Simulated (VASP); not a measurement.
TlH4, 10 atoms in the cell. The structure is cubic, space group Fd-3m (No. 227). Conventional cell: a = 7.911 Å, b = 7.911 Å, c = 7.911 Å, α = 90.00°, β = 90.00°, γ = 90.00°. Tl (site symmetry -43m) has 4 H at 2.02 Å within 2.7 Å. H (site symmetry 3m) has 1 Tl at 2.02 Å and 3 H at 2.29 Å within 2.7 Å. The cell was generated, and may not be a known phase.

* Program: VASP 6.6.1
* Task: relaxation of cell and atoms
* Functional: PBE
* Potentials or basis: VASP PAW PBE potentials, release 64 (Tl_d, H_h)
* Cutoff: 1230 eV
* k mesh: 4 × 4 × 4
* Occupations: gaussian, width 0.1 eV
* Spin: no spin polarisation
* Dipole correction: no
* Further INCAR settings: ALGO = Normal; EDIFF = 1e-07; IBRION = 2; EDIFFG = -0.04; NSW = 90; ISIF = 3

Potentials or basis: VASP PAW PBE potentials, release 64 (Tl_d, H_h).

The run is started by

```bash
$ cat potpaw_PBE.64/Tl_d/POTCAR potpaw_PBE.64/H_h/POTCAR > POTCAR
$ mpirun -np 1 vasp_std > vasp.out
```

Hardware: 1 thread of AMD EPYC 7R43 64-Core Processor (Zen 3) (shared host).

Problem. Estimate the wall time of this run.

Solution. It took 11 min on 1 thread of AMD EPYC 7R43 64-Core Processor (Zen 3), on a shared host, peak memory 0.61 GiB. Counts: scf iterations 63, k points 8, ion steps 6.
